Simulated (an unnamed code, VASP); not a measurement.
**TiO: VASP beside the unnamed code**

The input INCAR:

```
PREC = Accurate ; ENCUT = 600
EDIFF = 1E-6 ; ISMEAR = 0
SIGMA = 0.1 ; LREAL = False
LASPH = True ; NELM = 120
ALGO = Normal ; ISIF = 2
LWAVE = False ; LCHARG = True
GGA = PS ; LELF = True
LVHAR = True ; NBANDS = 56
GGA_COMPAT = False
```

The input KPOINTS:

```
regular mesh
0
Gamma
  6 6 4
```

POSCAR

```
TiO
1.0
    4.6600817300     -2.0668824100      0.0000000000
    4.6600817300      2.0668824100      0.0000000000
   -1.7566226900      0.0000000000      5.5780057000
Ti O
5 5
Direct
    0.6445104000      0.6445104000      0.3281727000
    0.3554896000      0.3554896000      0.6718273000
    0.6582425800      0.6582425800      0.8218540300
    0.3417574200      0.3417574200      0.1781459700
    0.0000000000      0.0000000000      0.5000000000
    0.5000000000      0.5000000000      0.0000000000
    0.8232628500      0.8232628500      0.1691592900
    0.1767371500      0.1767371500      0.8308407100
    0.8257181100      0.8257181100      0.6533492700
    0.1742818900      0.1742818900      0.3466507300
```

Input for the unnamed code:

```yaml
crystal:
  lattice:
    - [4.66008173, -2.06688241, 0.0]
    - [4.66008173, 2.06688241, 0.0]
    - [-1.75662269, 0.0, 5.5780057]
  atoms:
    - { symbol: Ti, position: [0.6445104, 0.6445104, 0.3281727] }
    - { symbol: Ti, position: [0.3554896, 0.3554896, 0.6718273] }
    - { symbol: Ti, position: [0.65824258, 0.65824258, 0.82185403] }
    - { symbol: Ti, position: [0.34175742, 0.34175742, 0.17814597] }
    - { symbol: Ti, position: [0.0, 0.0, 0.5] }
    - { symbol: O, position: [0.5, 0.5, 0.0] }
    - { symbol: O, position: [0.82326285, 0.82326285, 0.16915929] }
    - { symbol: O, position: [0.17673715, 0.17673715, 0.83084071] }
    - { symbol: O, position: [0.82571811, 0.82571811, 0.65334927] }
    - { symbol: O, position: [0.17428189, 0.17428189, 0.34665073] }
basis:
  ecutwfc: 420
kpoints:
  mp_grid: { grid: [6, 6, 4] }
hamiltonian:
  xc: pbesol
  pseudopotentials: { kind: paw, paw: { folder: soft_1 } }
scf:
  occupations: { method: gaussian, width: 0.1 }
output:
  forces: true
  stress: true
  eigenvalues: true
```

Alike in both runs: task single point; functional PBEsol; k mesh 6 × 6 × 4; occupations gaussian, width 0.1 eV; no spin polarisation.

|  | VASP | unnamed code |
| --- | --- | --- |
| version | VASP 6.6.1 | unnamed code |
| potentials or method | VASP PAW PBE potentials, release 64 (Ti_sv, O), cutoff 600 eV | scalar-relativistic, plane waves, PAW |
| valence electrons in the cell | 90 | 90 |

```tsv
	VASP	unnamed code	unnamed code less VASP
gap on the k mesh at the Fermi level (eV)	none	none	-
pressure (GPa)	-5.0	-5.4	-0.39
traceless stress, the component that is largest in VASP (GPa)	0.65	0.66	+0.009
rms of the force components (eV/Å)	0.168	0.173	+0.0045
```

VASP's potentials were made for PBE, not for PBEsol, and the unnamed code warns of the same on its side. Atom by atom the forces differ by 0.008 eV/Å (rms over components). A gap of «none» marks a metal or a gap that the smearing closes.

Time and hardware:

|  | VASP | unnamed code |
| --- | --- | --- |
| wall time | not given | 2.7 s |
| run on | 1 core | 8 threads |
| processor | virtual AMD Turin | Intel Xeon 6975P-C (Granite Rapids) |
| launch command | `mpirun -np 1 vasp_std > vasp.out` | `dft run input.yaml --threads 8 --pin off --max-ram 22528MiB --backend cpu --events-out ev --progress --plain --runs-dir out` |

Each time is that of a single run on a host shared with other jobs, which can slow it. A time includes anything else that the run computed. The unnamed code was a development build. These times show the scale of the cost.
